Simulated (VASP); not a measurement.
Input of a VASP 6.6.1 run:

The input INCAR:

```
SYSTEM = GaBiSe4
ALGO = Normal
EDIFF = 1E-6
ENCUT = 500
GGA = PE
GGA_COMPAT = .FALSE.
ISIF = 2
ISMEAR = 0
LASPH = .TRUE.
LCHARG = .FALSE.
LREAL = .FALSE.
LWAVE = .FALSE.
NBANDS = 35
NELM = 120
PREC = Accurate
SIGMA = 0.15
```

Contents of KPOINTS:

```
k-points
0
G
  3 3 2
  0 0 0
```

Contents of POSCAR:

```
GaBiSe4
1.0
    4.9342994527      0.0000000000      0.0000000000
   -2.4671497264      4.2732286760      0.0000000000
    0.0000000000      0.0000000000     10.3105156895
Ga Bi Se
1 1 4
Direct
    0.0000000000      0.0000000000      0.5000000000
    0.0000000000      0.0000000000      0.0000000000
    0.3333333333      0.6666666667      0.5000000000
    0.6666666667      0.3333333333      0.5000000000
    0.0000000000      0.0000000000      0.7508815194
    0.0000000000      0.0000000000      0.2491184806
```

Potentials or basis: VASP PAW PBE potentials, release 64 (Ga_d, Bi_d, Se).

Run with:

```bash
$ cat potpaw_PBE.64/Ga_d/POTCAR potpaw_PBE.64/Bi_d/POTCAR potpaw_PBE.64/Se/POTCAR > POTCAR
$ mpirun -np 1 vasp_std > vasp.out
```

Q: Estimate the pressure.

A: 0.2 GPa.

Q: Estimate the band gap on the k mesh.

A: Zero (bands 26 and 27 overlap by 0.61 eV).

Stress tensor (GPa, compression positive):
```
0.03 0.00 0.00
0.00 0.03 0.00
0.00 0.00 0.38
```

Caveat: the k points lie up to 0.49 Å⁻¹ apart, too coarse for converged energies and pressures of a metal; spin-orbit coupling is left out, which moves the levels of the heavy elements.

Timing: the PBE single point behind this (6 atoms in its input) needed 58 s (wall time) on one MPI rank of Intel Xeon 8481C. The host was shared with other jobs.
